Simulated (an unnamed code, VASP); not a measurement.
**Two plane-wave programs on BP**

```
CELL_PARAMETERS angstrom
3.17883 0.00000 0.00000
-1.58941 2.75294 0.00000
0.00000 0.00000 23.80000
ATOMIC_POSITIONS crystal
B 0.33333 0.66667 0.29412
P 0.66667 0.33333 0.29412
```

Alike in both runs: functional LDA; k mesh 12 × 12 × 1; occupations gaussian, width 0.03 eV; no spin polarisation.

The unnamed code relaxed the structure, and its values are those at the end. VASP's run is a single point on that final structure, the one shown.

|  | VASP | unnamed code |
| --- | --- | --- |
| version | VASP 6.6.1 | unnamed code |
| potentials or method | VASP PAW LDA potentials, release 64 (B, P), cutoff 420 eV | scalar-relativistic, plane waves, PAW |
| valence electrons in the cell | 8 | 8 |

```csv
,VASP,unnamed code,unnamed code less VASP
gap on the k mesh at the Fermi level (eV),0.82,0.80,-0.011
least direct gap on the mesh (eV),0.82,0.80,-0.011
```

LDA's correlation is that of Perdew and Zunger in VASP and of Perdew and Wang (1992) in the unnamed code. The unnamed code's warnings: slab cell height set, structure snapped to symmetry, xc potential rough in thin density.

Time and hardware:

|  | unnamed code | VASP |
| --- | --- | --- |
| wall time | 7.2 s | not given |
| run on | 2 threads | 1 core |
| processor | AMD EPYC 7R13 (Zen 3) | Intel Xeon 6975P-C (Granite Rapids) |
| launch command | `dft run input.yaml --threads 2 --pin off --max-ram 20480MiB --backend cpu --events-out ev --progress --plain --runs-dir out` | `mpirun -np 1 vasp_std > vasp.out` |

Each run was timed once on a shared host, so it is rough. The unnamed code's time covers its whole relaxation, of 4 steps. The unnamed code was a development build. These times show the scale of the cost.
